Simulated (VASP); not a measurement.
## ZrZn: single point with LDA

ZrZn:

```
Zr Zn
1.0
     3.33600    0.00000    0.00000
     0.00000    3.33600    0.00000
     0.00000    0.00000    3.33600
Zr Zn
1 1
Direct
  0.50000 0.50000 0.50000
  0.00000 0.00000 0.00000
```

```
Program             : VASP 6.6.1
Task                : single point
Functional          : LDA
Potentials or basis : VASP PAW LDA potentials, release 64 (Zr_sv, Zn)
Cutoff              : 500 eV
k mesh              : 9 × 9 × 9
Occupations         : methfessel-paxton, width 0.039 eV
Spin                : no spin polarisation
```

```json
{"Pressure": "-7.3 GPa"}
```

Levels at points of the mesh, in eV from the Fermi level:
| k point | band 9 | band 10 | band 11 | band 12 | band 13 | band 14 | band 15 | band 16 |
| --- | --- | --- | --- | --- | --- | --- | --- | --- |
| (0.00, 0.00, 0.00) | -6.99 | -6.99 | -0.81 | -0.81 | 3.47 | 3.47 | 3.47 | 5.51 |

Wall time 18 s on 1 thread of Intel Xeon 8259CL (shared host), peak memory 0.14 GiB.

Caveat: the cell stands under tension.
